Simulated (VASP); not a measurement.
## SiO2: single point with PBE+D3(BJ)

SiO2:

```
CELL_PARAMETERS angstrom
-2.36000 4.18000 2.58000
2.36000 -4.18000 2.58000
2.36000 4.18000 -2.58000
ATOMIC_POSITIONS crystal
Si 0.75000 0.75000 0.00000
Si 0.25000 0.25000 0.00000
O 0.89000 0.79100 0.68100
O 0.39000 0.70900 0.09900
O 0.61000 0.29100 0.90100
O 0.11000 0.20900 0.31900
```

- Program: VASP 6.6.1
- Task: single point
- Functional: PBE
- Dispersion: D3(BJ)
- Potentials or basis: VASP PAW PBE potentials, release 64 (Si, O)
- Cutoff: 520 eV
- k mesh: 6 × 6 × 6
- Occupations: gaussian, width 0.1 eV
- Spin: no spin polarisation
- Dipole correction: no
- Further INCAR settings: ALGO = Normal; EDIFF = 1e-07; NBANDS = 25

| Property | Result |
| --- | --- |
| Pressure | -26.3 GPa |
| Largest force | 4.614 eV/Å |
| Band gap on the k mesh | 2.75 eV (least direct gap 3.12 eV) |
| Dispersion energy per atom | -0.100 eV |

Forces in eV/Å, atoms in the order of the input:
```
Si   0.000  0.000  0.000
Si   0.000  0.000  0.000
O    3.430  3.087  0.000
O   -3.430  3.087  0.000
O    3.430 -3.087  0.000
O   -3.430 -3.087  0.000
```

Stress tensor (GPa, compression positive):
```
-21.99   0.00   0.00
  0.00 -19.42   0.00
  0.00   0.00 -37.61
```

Levels at points of the mesh, in eV from the valence-band top:
| k point | band 14 | band 15 | band 16 | band 17 | band 18 | band 19 |
| --- | --- | --- | --- | --- | --- | --- |
| (0.00, 0.00, 0.00) | -0.70 | -0.65 | -0.37 | 2.75 | 6.20 | 6.46 |
| (0.50, 0.00, 0.00) | -0.86 | -0.72 | -0.72 | 5.29 | 5.29 | 6.96 |
| (0.00, 0.50, 0.00) | -1.07 | -0.33 | -0.33 | 5.30 | 5.30 | 6.64 |
| (0.50, 0.50, 0.00) | -0.79 | -0.74 | -0.01 | 4.13 | 6.35 | 6.54 |
| (0.50, 0.50, 0.50) | -1.19 | -0.99 | -0.26 | 4.21 | 6.14 | 6.17 |

It took 2.7 min on 1 thread of Intel Xeon 8259CL, on a shared host, peak memory 0.31 GiB.

Caveat: the stress differs along the axes, from -38 to -19 GPa; forces of over 1 eV/Å act on the atoms, so gaps and moduli don't describe the material at rest. A k mesh can miss the band edges.
